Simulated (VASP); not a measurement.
# Pb (Fm-3m) in VASP: notebook

Pb is run at these levels: PBE; tasks: single point, relaxation of cell and atoms.

Everything below comes from runs of VASP 6.6.1. Logs are shortened: lines on timing, memory, paths and dates and some standing lists are left out, and cuts for length are marked.

## Step 1: The cell of the first run

It takes space group Fm-3m (No. 225, cubic). The conventional cell has a = 5.042 Å, b = 5.042 Å, c = 5.042 Å, α = 90.00°, β = 90.00°, γ = 90.00°. Within 4.7 Å of Pb (site symmetry m-3m) lie 12 Pb at 3.57 Å.

## Step 2: Single point, PBE

Input file INCAR:

```
ALGO     = Normal         # electronic algorithm
EDIFF    = 1E-6           # SCF threshold, eV
ENCUT    = 500            # plane-wave cutoff, eV
GGA      = PE             # functional
GGA_COMPAT= False        
ISIF     = 2              # what is computed and relaxed
ISMEAR   = 0              # smearing method
LASPH    = True           # aspherical terms in the spheres
LCHARG   = True           # write CHGCAR
LELF     = True           # ELF
LREAL    = False          # projectors in reciprocal space
LVHAR    = True         
LWAVE    = False          # write WAVECAR
NBANDS   = 13             # bands
NELM     = 120            # most SCF steps
PREC     = Accurate       # precision mode
SIGMA    = 0.1            # smearing width, eV
```

Input file KPOINTS:

```
k-points
0
Gamma
  14 14 14
```

Input file POSCAR:

```
Pb
1.0
    0.0000000000      2.5209399518      2.5209399518
    2.5209399518      0.0000000000      2.5209399518
    2.5209399518      2.5209399518      0.0000000000
Pb
1
Direct
    0.0000000000      0.0000000000      0.0000000000
```

Potentials or basis: VASP PAW PBE potentials, release 64 (Pb_d).

Launch:

```sh
> cat potpaw_PBE.64/Pb_d/POTCAR > POTCAR
> mpirun -np 1 vasp_std > vasp.out
```

OUTCAR:

```text
EDIFF = 1E-6
   ENCUT = 500
   GGA = PE
   ISIF = 2
   ISMEAR = 0
   LASPH = True
   LREAL = False
   NELM = 120
   PREC = Accurate

 ion  position               nearest neighbor table
   1  0.000  0.000  0.000-

  LATTYP: Found a face centered cubic cell.
 ALAT       =     5.0418799036

  Lattice vectors:

 A1 = (   0.0000000000,   2.5209399518,   2.5209399518)
 A2 = (   2.5209399518,   0.0000000000,   2.5209399518)
 A3 = (   2.5209399518,   2.5209399518,   0.0000000000)

Analysis of symmetry for initial positions (statically):
=====================================================================
 Subroutine PRICEL returns:
 Original cell was already a primitive cell.

 Routine SETGRP: Setting up the symmetry group for a
 face centered cubic supercell.

 Subroutine GETGRP returns: Found 48 space group operations
 (whereof 48 operations were pure point group operations)
 out of a pool of 48 trial point group operations.

The static configuration has the point symmetry O_h .

Analysis of symmetry for dynamics (positions and initial velocities):
=====================================================================
 Subroutine PRICEL returns:
 Original cell was already a primitive cell.

 Routine SETGRP: Setting up the symmetry group for a
 face centered cubic supercell.

 Subroutine GETGRP returns: Found 48 space group operations
 (whereof 48 operations were pure point group operations)
 out of a pool of 48 trial point group operations.

The dynamic configuration has the point symmetry O_h .

 Subroutine INISYM returns: Found 48 space group operations
 (whereof 48 operations are pure point group operations),
 and found     1 'primitive' translations

----------------------------------------------------------------------------------------

                                     Primitive cell

  volume of cell :      32.0418

  direct lattice vectors                    reciprocal lattice vectors
     0.000000000  2.520939952  2.520939952    -0.198338719  0.198338719  0.198338719
     2.520939952  0.000000000  2.520939952     0.198338719 -0.198338719  0.198338719
     2.520939952  2.520939952  0.000000000     0.198338719  0.198338719 -0.198338719

  length of vectors
     3.565147470  3.565147470  3.565147470     0.343532738  0.343532738  0.343532738

  position of ions in fractional coordinates (direct lattice)
     0.000000000  0.000000000  0.000000000

  ion indices of the primitive-cell ions
   primitive index   ion index
                 1           1

----------------------------------------------------------------------------------------

 KPOINTS: k-points

Automatic generation of k-mesh.
 Grid dimensions read from file:
 generate k-points for:   14   14   14

 Generating k-lattice:

  Cartesian coordinates                     Fractional coordinates (reciprocal lattice)
    -0.014167051  0.014167051  0.014167051     0.071428571  0.000000000  0.000000000
     0.014167051 -0.014167051  0.014167051     0.000000000  0.071428571  0.000000000
     0.014167051  0.014167051 -0.014167051     0.000000000  0.000000000  0.071428571

  Length of vectors
     0.024538053  0.024538053  0.024538053

  Shift w.r.t. Gamma in fractional coordinates (k-lattice)
     0.000000000  0.000000000  0.000000000

 Subroutine IBZKPT returns following result:
 ===========================================

 Found    104 irreducible k-points:

 Following reciprocal coordinates:
            Coordinates               Weight
  0.000000  0.000000  0.000000      1.000000
  0.071429  0.000000  0.000000      8.000000
  0.142857  0.000000  0.000000      8.000000
  0.214286  0.000000  0.000000      8.000000
  0.285714  0.000000  0.000000      8.000000
  0.357143  0.000000  0.000000      8.000000
[... 16 lines left out ...]
  0.214286  0.142857  0.000000     24.000000
  0.285714  0.142857  0.000000     24.000000
 [... further k-points ...]
   k-points           NKPTS =    104   k-points in BZ     NKDIM =    104   number of bands    NBANDS=     13
   number of dos      NEDOS =    301   number of ions     NIONS =      1
   total plane-waves  NPLWV =  21952
   dimension x,y,z NGX =    28 NGY =   28 NGZ =   28
   dimension x,y,z NGXF=    56 NGYF=   56 NGZF=   56
   ions per type =               1
   NGX,Y,Z   is equivalent  to a cutoff of  13.06, 13.06, 13.06 a.u.
   NGXF,Y,Z  is equivalent  to a cutoff of  26.11, 26.11, 26.11 a.u.
 SYSTEM =  unknown system
   PREC   = accura    normal or accurate (medium, high low for compatibility)
   ISTART =      0    job   : 0-new  1-cont  2-samecut
   ICHARG =      2    charge: 1-file 2-atom 10-const
   ISPIN  =      1    spin polarized calculation?
   LNONCOLLINEAR =      F non collinear calculations
   LSORBIT =      F    spin-orbit coupling
   LASPH  =      T    aspherical Exc in radial PAW
   ENCUT  =  500.0 eV  36.75 Ry    6.06 a.u.   6.50  6.50  6.50*2*pi/ulx,y,z
   NELM   =    120;   NELMIN=  2; NELMDL= -5     # of ELM steps
   EDIFF  = 0.1E-05   stopping-criterion for ELM
   LREAL  =      F    real-space projection
   EDIFFG = 0.1E-04   stopping-criterion for IOM
   NSW    =      0    number of steps for IOM
   IBRION =     -1    ionic relax: 0-MD 1-quasi-New 2-CG
   NFREE  =      0    steps in history (QN), initial steepest desc. (CG)
   ISIF   =      2    stress and relaxation
   ISYM   =      2    0-nonsym 1-usesym 2-fastsym
   POTIM  = 0.5000    time-step for ionic-motion
   TEBEG  =    0.0;   TEEND  =   0.0 temperature during run
   PSTRESS=    0.0 pullay stress
   NELECT =      14.0000    total number of electrons
   NUPDOWN=      -1.0000    fix difference up-down
   EMIN   =  10.00;   EMAX   =-10.00  energy-range for DOS
   EFERMI =   0.00;   METHOD = LEGACY
   ISMEAR =     0;   SIGMA  =   0.10  broadening in eV -4-tet -1-fermi 0-gaus
   EFERMI_NEDOS =   21; number of points for ismear=-14 and -15
   IALGO  =     38    algorithm
   IMIX   =      4    mixing-type and parameters
     AMIX     =   0.40;   BMIX     =  1.00
     AMIX_MAG =   1.60;   BMIX_MAG =  1.00
  volume/ion in A,a.u.               =      32.04       216.23
  Fermi-wavevector in a.u.,A,eV,Ry     =   1.242258  2.347527 20.996566  1.543204
  Thomas-Fermi vector in A             =   2.376620
   LORBIT       =      0    0 simple, 1 ext, 2 COOP (PROOUT), +10 PAW based schemes
   GGA     = PE    functional components
   LHFCALC =     F    Hartree Fock is set to
   AEXX    =    0.0000 exact exchange contribution
   IVDW    =     0    specifies the selected vdW correction
   LEPSILON=     F    determine dielectric tensor
   LRPA    =     F    only Hartree local field effects (RPA)
 non-spin polarized calculation
 Gauss-broadening in eV      SIGMA  =   0.10
  energy-cutoff  :      500.00
  volume of cell :       32.04
 maximum number of plane-waves:       869
 NGX is ok and might be reduce to    28

 number of electron      14.0000003 magnetization

 Free energy of the ion-electron system (eV)
  ---------------------------------------------------
  ext. energy  EPLUGINS =         0.00000000
  ---------------------------------------------------
  free energy    TOTEN  =        -3.56891088 eV

  energy without entropy =       -3.56663049  energy(sigma->0) =       -3.56777068

 E-fermi :   6.6860     XC(G=0):  -9.9229

 val. band max:        6.6786127770   @ k =   0.3571   0.2857   0.0000
 cond. band min:       6.7346320476   @ k =  -0.2857   0.2857   0.0714
 fundamental gap:      0.0560192707
 Fermi energy:         6.6860016234

 k-point     1 :       0.0000    0.0000    0.0000
  band No.  band energies     occupation
      1     -10.3567      2.00000
      2     -10.3567      2.00000
      3     -10.3567      2.00000
      4     -10.2388      2.00000
      5     -10.2388      2.00000
      6      -4.7126      2.00000
      7      13.6689      0.00000
      8      13.6689      0.00000
      9      13.6689      0.00000
     10      16.4030      0.00000
     11      17.3222      0.00000
     12      18.7674      0.00000
     13      18.7674      0.00000

 k-point     2 :       0.0714    0.0000    0.0000
  band No.  band energies     occupation
      1     -10.3566      2.00000
      2     -10.3504      2.00000
      3     -10.3504      2.00000
      4     -10.2392      2.00000
      5     -10.2392      2.00000
      6      -4.6199      2.00000
      7      12.5343      0.00000
      8      13.5531      0.00000
      9      13.5531      0.00000
     10      16.1237      0.00000
     11      17.9042      0.00000
     12      18.9747      0.00000
     13      18.9747      0.00000

 k-point     3 :       0.1429    0.0000    0.0000
  band No.  band energies     occupation
      1     -10.3570      2.00000
      2     -10.3360      2.00000
      3     -10.3360      2.00000
      4     -10.2367      2.00000
      5     -10.2367      2.00000
      6      -4.3424      2.00000
      7      10.4767      0.00000
      8      13.2584      0.00000
      9      13.2584      0.00000
     10      15.7613      0.00000
     11      18.8670      0.00000
     12      19.4300      0.00000
     13      19.4421      0.00000

 k-point     4 :       0.2143    0.0000    0.0000
  band No.  band energies     occupation
      1     -10.3590      2.00000
      2     -10.3264      2.00000
      3     -10.3264      2.00000
      4     -10.2217      2.00000
      5     -10.2217      2.00000
      6      -3.8834      2.00000
      7       8.3607      0.00000
      8      12.8866      0.00000
      9      12.8866      0.00000
     10      15.5016      0.00000
     11      18.3930      0.00000
     12      19.0133      0.00000
     13      19.0133      0.00000

 k-point     5 :       0.2857    0.0000    0.0000
  band No.  band energies     occupation
      1     -10.3630      2.00000
      2     -10.3289      2.00000
      3     -10.3289      2.00000
      4     -10.1916      2.00000
      5     -10.1916      2.00000
      6      -3.2566      2.00000
      7       6.3838      1.99998
      8      12.5221      0.00000
      9      12.5221      0.00000
     10      15.3686      0.00000
     11      17.4996      0.00000
     12      18.3960      0.00000
     13      18.3960      0.00000
[... 257 lines left out ...]
 k-point    22 :       0.1429    0.1429    0.0000
  band No.  band energies     occupation
      1     -10.3824      2.00000
      2     -10.3096      2.00000
      3     -10.3096      2.00000
      4     -10.2664      2.00000
      5     -10.2191      2.00000
      6      -4.2192      2.00000
      7      11.2807      0.00000
      8      12.0869      0.00000
      9      12.0869      0.00000
     10      15.1355      0.00000
     11      16.9784      0.00000
     12      20.5889      0.00000
     13      20.9362      0.00000

 k-point    23 :       0.2143    0.1429    0.0000
  band No.  band energies     occupation
      1     -10.3900      2.00000
      2     -10.2961      2.00000
      3     -10.2900      2.00000
      4     -10.2701      2.00000
      5     -10.2055      2.00000
      6      -3.8821      2.00000
      7       9.6997      0.00000
      8      11.5667      0.00000
      9      11.8200      0.00000
     10      15.1370      0.00000
     11      16.1327      0.00000
     12      20.3163      0.00000
     13      21.3671      0.00000

 k-point    24 :       0.2857    0.1429    0.0000
  band No.  band energies     occupation
      1     -10.3898      2.00000
      2     -10.3069      2.00000
      3     -10.2834      2.00000
      4     -10.2471      2.00000
      5     -10.1795      2.00000
      6      -3.3694      2.00000
      7       7.7941      0.00000
      8      11.1758      0.00000
      9      11.3587      0.00000
     10      14.9667      0.00000
     11      16.4633      0.00000
     12      19.8681      0.00000
     13      20.7698      0.00000

 [... further k-points ...]
[... 5 lines left out ...]
  --------------------------------------------------------------------------------------
  -------------------------------------------------------------------------------------
  Total       -0.0130642     -0.0130642     -0.0130642     -0.0000000     -0.0000000      0.0000000
  in kB       -0.6532466     -0.6532466     -0.6532466     -0.0000000     -0.0000000      0.0000000
  external PRESSURE =      -0.6532466 kB  Pullay stress =       0.0000000 kB

 VOLUME and BASIS-vectors are now :
 -----------------------------------------------------------------------------
  energy-cutoff  :      500.00
  volume of cell :       32.04
      direct lattice vectors                 reciprocal lattice vectors
     0.000000000  2.520939952  2.520939952    -0.198338719  0.198338719  0.198338719
     2.520939952  0.000000000  2.520939952     0.198338719 -0.198338719  0.198338719
     2.520939952  2.520939952  0.000000000     0.198338719  0.198338719 -0.198338719

 POSITION                                       TOTAL-FORCE (eV/Angst)
 -----------------------------------------------------------------------------------
      0.00000      0.00000      0.00000         0.000000      0.000000     -0.000000
 -----------------------------------------------------------------------------------
    total drift:                               -0.000000     -0.000000     -0.000000

  FREE ENERGIE OF THE ION-ELECTRON SYSTEM (eV)
  ---------------------------------------------------
  free  energy   TOTEN  =        -3.5689108791 eV

  energy  without entropy=       -3.5666304853  energy(sigma->0) =       -3.56777068
```

It took 47 s on 1 thread of Intel Xeon 8481C, shared host; peak memory 0.18 GiB.

What came out:

| Property | Result |
| --- | --- |
| Free energy | -3.5689 eV |
| Pressure | -0.1 GPa |
| Band gap on the k mesh | zero (bands 7 and 8 overlap by 8.44 eV) |

Levels at points of the mesh, in eV from the Fermi level:
```tsv
k point	band 5	band 6	band 7	band 8	band 9	band 10
(0.00, 0.00, 0.00)	-16.92	-11.40	6.98	6.98	6.98	9.72
(0.50, 0.00, 0.00)	-16.81	-8.09	-3.94	5.27	5.27	8.98
(0.50, 0.50, 0.00)	-16.78	-6.80	-3.06	1.98	1.98	5.22
```

Caveat: spin-orbit coupling is left out, which moves the levels of the heavy elements.

## Step 3: Relaxation of cell and atoms, PBE

This run uses another cell than the first one, of 29.96 Å³/atom.

Input file INCAR:

```
ALGO = Normal ; EDIFF = 1E-7
EDIFFG = -0.002 ; ENCUT = 500
GGA = PE ; GGA_COMPAT = F
IBRION = 2 ; ISIF = 3
ISMEAR = 0 ; LASPH = T
LCHARG = F ; LREAL = F
LWAVE = F ; NELM = 120
NELMIN = 4 ; NSW = 100
PREC = Accurate ; SIGMA = 0.1
```

KPOINTS is that of step 2.

Input file POSCAR:

```
Pb
1.0
    0.0000000000      2.4650000000      2.4650000000
    2.4650000000      0.0000000000      2.4650000000
    2.4650000000      2.4650000000      0.0000000000
Pb
1
Direct
    0.0000000000      0.0000000000      0.0000000000
```

Potentials or basis: VASP PAW PBE potentials, release 64 (Pb_d).

Launch:

```sh
> cat potpaw_PBE.64/Pb_d/POTCAR > POTCAR
> mpirun -np 1 vasp_std > vasp.out
```

Run time: 83 s. Hardware: 1 thread of Intel Xeon 8481C, shared host; peak memory 0.18 GiB.

Results (log left out):

* Free energy: -3.5681 eV
* Relaxed volume: 32.00 Å³/atom
* Relaxed cell: a = 3.564 Å, b = 3.564 Å, c = 3.564 Å, α = 60.00°, β = 60.00°, γ = 60.00°
* Space group after relaxing (to 0.1 Å): Fm-3m (No. 225)
* Energy gained by relaxing: 18.1 meV/atom
* Ionic steps: 5
* Pressure after relaxing: 0.0 GPa
* Band gap on the k mesh: zero (bands 7 and 8 overlap by 8.45 eV)

The path:
| step | energy change (eV) | largest force (eV/Å) | pressure (GPa) | volume (Å³) |
| --- | --- | --- | --- | --- |
| 1 | 0.0000 | 0.0000 | 3.03 | 29.96 |
| 2 | -0.0172 | 0.0000 | -0.56 | 32.48 |
| 3 | -0.0181 | 0.0000 | 0.01 | 31.99 |
| 4 | -0.0181 | 0.0000 | -0.04 | 32.03 |
| 5 | -0.0181 | 0.0000 | 0.00 | 32.00 |

Final structure:
```cif
data_structure
_symmetry_space_group_name_H-M 'P 1'
_symmetry_Int_Tables_number 1
_cell_length_a 3.5637
_cell_length_b 3.5637
_cell_length_c 3.5637
_cell_angle_alpha 60.000
_cell_angle_beta 60.000
_cell_angle_gamma 60.000
_cell_volume 32.00
loop_
_atom_site_label
_atom_site_type_symbol
_atom_site_fract_x
_atom_site_fract_y
_atom_site_fract_z
_atom_site_occupancy
Pb1 Pb 0.00000 0.00000 0.00000 1
```

Levels at points of the mesh, in eV from the Fermi level:
```
           k point  band 3  band 4  band 5  band 6  band 7  band 8  band 9  band 10  band 11
(0.00, 0.00, 0.00)  -17.04  -16.93  -16.93  -11.41    6.99    6.99    6.99     9.72    10.65
(0.50, 0.00, 0.00)  -17.03  -16.81  -16.81   -8.09   -3.95    5.28    5.28     8.99     9.19
(0.50, 0.50, 0.00)  -16.82  -16.78  -16.78   -6.80   -3.07    1.98    1.98     5.22     6.48
```

Caveat: spin-orbit coupling is left out, which moves the levels of the heavy elements.

The gap in the log of VASP goes by the Fermi energy; the results here count the filled bands.